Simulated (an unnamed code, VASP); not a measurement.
## LiH in VASP and in the unnamed code

INCAR

```
SYSTEM = LiH
PREC     = Accurate       ! precision mode
ENCUT    = 520            ! plane-wave cutoff, eV
EDIFF    = 1E-6           ! SCF threshold, eV
ISMEAR   = 0              ! smearing method
SIGMA    = 0.1            ! smearing width, eV
LREAL    = .False.        ! projectors in reciprocal space
LASPH    = .True.         ! aspherical terms in the spheres
NELM     = 60             ! most SCF steps
ALGO     = Normal         ! electronic algorithm
ISIF     = 2              ! what is computed and relaxed
LWAVE    = .False.        ! write WAVECAR
LCHARG   = .True.         ! write CHGCAR
GGA      = PE             ! functional
LELF     = .True.         ! ELF
LVHAR    = .True.       
NBANDS   = 18             ! bands
```

The input KPOINTS:

```
regular mesh
0
Gamma
  6 6 6
  0 0 0
```

POSCAR

```
LiH
1.0
   -1.4032998928      2.4305867125     -0.0000000043
   -2.8065997855      0.0000000000      0.0000000000
   -1.4032998928      0.8101955875      9.5201129986
Li H
4 4
Direct
    0.0000000000      0.0000000000      0.0000000000
    0.5000000000      0.5000000000      0.5000000000
    0.0857520000      0.0857520000      0.7427440000
    0.9142480000      0.9142480000      0.2572560000
    0.2071580000      0.2071580000      0.3785260000
    0.7928420000      0.7928420000      0.6214740000
    0.3761720000      0.3761720000      0.8714840000
    0.6238280000      0.6238280000      0.1285160000
```

Input for the unnamed code:

```yaml
crystal:
  lattice:
    - [-1.4032998928, 2.4305867125, -4.3e-09]
    - [-2.8065997855, 0.0, 0.0]
    - [-1.4032998928, 0.8101955875, 9.5201129986]
  atoms:
    - { symbol: Li, position: [0.0, 0.0, 0.0] }
    - { symbol: Li, position: [0.5, 0.5, 0.5] }
    - { symbol: Li, position: [0.085752, 0.085752, 0.742744] }
    - { symbol: Li, position: [0.914248, 0.914248, 0.257256] }
    - { symbol: H, position: [0.207158, 0.207158, 0.378526] }
    - { symbol: H, position: [0.792842, 0.792842, 0.621474] }
    - { symbol: H, position: [0.376172, 0.376172, 0.871484] }
    - { symbol: H, position: [0.623828, 0.623828, 0.128516] }
basis:
  ecutwfc: 420
kpoints:
  mp_grid: { grid: [6, 6, 6] }
hamiltonian:
  xc: pbe
scf:
  occupations: { method: gaussian, width: 0.1 }
  lower_state_search: "off"
output:
  forces: true
  stress: true
  eigenvalues: true
```

Alike in both runs: task single point; functional PBE; k mesh 6 × 6 × 6; occupations gaussian, width 0.1 eV; no spin polarisation.

|  | VASP | unnamed code |
| --- | --- | --- |
| version | VASP 6.6.1 | unnamed code |
| potentials or method | VASP PAW PBE potentials, release 64 (Li_sv, H) | scalar-relativistic, plane waves, PAW |
| plane-wave cutoff (eV) | 520 | 420 |
| valence electrons in the cell | 16 | 16 |

|  | VASP | unnamed code | unnamed code less VASP |
| --- | --- | --- | --- |
| gap on the k mesh at the Fermi level (eV) | 3.62 | 3.62 | +0.003 |
| least direct gap on the mesh (eV) | 3.70 | 3.71 | +0.006 |

The functional is the same, so the differences come from potentials, cutoffs and numerics.

The k mesh is coarse, so the values compare programs but aren't converged. Noted on VASP's run: the cutoff is under 1.25 times that of the potentials, so the pressure is a little rough.

Time and hardware:

|  | VASP | unnamed code |
| --- | --- | --- |
| wall time | not given | 0.46 s |
| run on | 1 core | 4 threads |
| processor | Intel Xeon 6975P-C (Granite Rapids) | Arm Neoverse V2 |
| launch command | `mpirun -np 1 vasp_std > vasp.out` | `dft run input.yaml --threads 4 --pin off --max-ram 8192MiB --backend cpu --events-out ev --progress --plain --runs-dir out` |

Each time is that of a single run on a shared host, so it is rough. A time includes anything else that the run computed. The unnamed code was a development build. These times show the scale of the cost.
